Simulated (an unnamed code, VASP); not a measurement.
## Two plane-wave programs on P

```xyz
4
Lattice="1.6550 -5.2500 0.0000 1.6550 5.2500 0.0000 0.0000 0.0000 4.3800" Properties=species:S:1:pos:R:3 pbc="T T T"
P     1.6550    4.2210    3.9858
P     1.6550   -1.0290    2.5842
P     1.6550   -4.2210    0.3942
P     1.6550    1.0290    1.7958
```

Alike in both runs: task single point; functional PBE; k mesh 12 × 12 × 8; occupations gaussian, width 0.01 eV; no spin polarisation.

|  | VASP | unnamed code |
| --- | --- | --- |
| version | VASP 6.6.1 | unnamed code |
| potentials or method | VASP PAW PBE potentials, release 64 (P) | scalar-relativistic, plane waves, PAW |
| plane-wave cutoff (eV) | 520 | 420 |
| valence electrons in the cell | 20 | 20 |

VASP gave:

| Quantity | Value |
| --- | --- |
| gap on the k mesh at the Fermi level (eV) | 0.08 |
| least direct gap on the mesh (eV) | 0.12 |
| pressure (GPa) | 5.9 |
| traceless stress, the component that is largest in VASP (GPa) | -1.64 |
| rms of the force components (eV/Å) | 0.554 |

Q: Estimate the unnamed code's values.

A: gap on the k mesh at the Fermi level (eV): 0.07; least direct gap on the mesh (eV): 0.13; pressure (GPa): 6.3; traceless stress, the component that is largest in VASP (GPa): -1.58; rms of the force components (eV/Å): 0.584.

Atom by atom the forces differ by 0.032 eV/Å (rms over components). With one functional, cell and mesh, what is left measures potentials, basis and numerics.
